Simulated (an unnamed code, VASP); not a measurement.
**ZnCO in VASP and in the unnamed code**

```xyz
3
Lattice="3.2719 0.0000 0.0000 -1.6359 2.8335 0.0000 0.0000 0.0000 17.0000" Properties=species:S:1:pos:R:3 pbc="T T T"
Zn    0.0000    1.8890    4.0000
O     1.6359    0.9445    4.0000
C     0.5453    1.8890    7.7300
```

Alike in both runs: task single point; functional PBE; dispersion D3(BJ); k mesh 9 × 9 × 1; occupations gaussian, width 0.05 eV; collinear spin.

```csv
,VASP,unnamed code
version,VASP 6.6.1,unnamed code
potentials or method,"VASP PAW PBE potentials, release 64 (Zn, O, C)","scalar-relativistic, plane waves, PAW"
plane-wave cutoff (eV),520,420
valence electrons in the cell,22,22
```

|  | VASP | unnamed code | unnamed code less VASP |
| --- | --- | --- | --- |
| gap on the k mesh at the Fermi level (eV) | none | none | - |
| rms of the force components (eV/Å) | 0.073 | 0.074 | +0.0009 |
| net moment per atom (μB) | 0.68 | 0.68 | 0.000 |
| size of the moment on the site where the two differ most (μB) | 0.97 | 1.77 | +0.799 |

Site moments also hang on the region over which each program counts them. Atom by atom the forces differ by 0.001 eV/Å (rms over components). A gap of «none» marks a metal or a gap that the smearing closes. The unnamed code's warnings: stability check not made.

Time and hardware:

- unnamed code: 31 s of wall time on 1 thread of an Arm Neoverse V2, started by `dft run input.yaml --threads 1 --pin off --max-ram 3072MiB --backend cpu --events-out ev --progress --plain --runs-dir out`.

Each time is that of a single run on a shared host, so it is rough. A time includes anything else that the run computed. The unnamed code was a development build. These times show the scale of the cost.
